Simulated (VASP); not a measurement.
B2Cl3:

```xyz
5
Lattice="4.0367 0.0000 0.0000 -2.0184 3.4959 0.0000 0.0000 0.0000 6.2805" Properties=species:S:1:pos:R:3 pbc="T T T"
B     0.0000    2.3306    1.5387
B     2.0184    1.1653    4.7418
Cl    0.0000    0.0000    0.0000
Cl    0.0000    2.3306    4.0509
Cl    2.0184    1.1653    2.2296
```

| Property | Result |
| --- | --- |
| Program | VASP 6.6.1 |
| Task | relaxation of cell and atoms |
| Functional | PBE |
| Potentials or basis | VASP PAW PBE potentials, release 64 (B, Cl) |
| Cutoff | 500 eV |
| k mesh | 6 × 6 × 4 |
| Occupations | gaussian, width 0.1 eV |
| Spin | no spin polarisation |

At the start: pressure 0.3 GPa; volume 17.73 Å³/atom.

Task: How do energy, volume and symmetry change on relaxing?

Result: Over 18 steps the energy falls by 304.1 meV/atom and the volume is 17.18 Å³/atom (-3.1 %); space group P-3m1 (No. 164, to 0.1 Å) before and after.

The path:
```csv
step,energy change (eV),largest force (eV/Å),pressure (GPa),volume (Å³)
1,0.0000,0.6383,0.28,88.63
2,-0.0777,0.6546,0.02,89.01
3,-0.3156,0.3353,-0.46,89.99
4,-0.4623,0.8038,1.01,91.29
5,-0.4775,0.7137,0.46,91.08
6,-0.5497,0.8049,0.50,92.04
7,-0.6779,1.0634,0.88,94.41
8,-0.8405,0.9890,-0.32,96.61
9,-1.1377,0.5057,-3.96,103.18
10,-1.2637,0.3203,-3.88,100.64
11,-1.3751,0.4181,-3.74,96.83
12,-1.1503,1.3612,-3.24,89.27
13,-1.3868,0.5061,-3.75,95.73
14,-1.4915,0.2168,-1.77,90.53
15,-1.5155,0.1473,-0.17,87.07
16,-1.5156,0.1583,-0.05,86.82
17,-1.5177,0.1235,-0.03,86.59
18,-1.5206,0.0335,0.02,85.92
```

Final structure:
```cif
data_structure
_symmetry_space_group_name_H-M 'P 1'
_symmetry_Int_Tables_number 1
_cell_length_a 3.3934
_cell_length_b 3.3934
_cell_length_c 8.6154
_cell_angle_alpha 90.000
_cell_angle_beta 90.000
_cell_angle_gamma 120.000
_cell_volume 85.92
loop_
_atom_site_label
_atom_site_type_symbol
_atom_site_fract_x
_atom_site_fract_y
_atom_site_fract_z
_atom_site_occupancy
B1 B 0.33333 0.66667 0.16980 1
B2 B 0.66667 0.33333 0.83020 1
Cl1 Cl 0.00000 0.00000 0.00000 1
Cl2 Cl 0.33333 0.66667 0.68661 1
Cl3 Cl 0.66667 0.33333 0.31339 1
```

Caveat: a cell axis changed by over 15 % at a fixed basis, so the end point is rough; this functional lacks dispersion, which binds layers or chains, so the pressure and a relaxed spacing across them are unreliable; an odd number of electrons without spin polarisation forces a metal; a magnetic or distorted state may lie lower.

The PBE cell relaxation behind this (5 atoms in its input) needed 7.1 min (wall time) on one MPI rank of Intel Xeon (Emerald Rapids). Launch command: `mpirun -np 1 vasp_std > vasp.out`. The host was shared, so the time is rough.
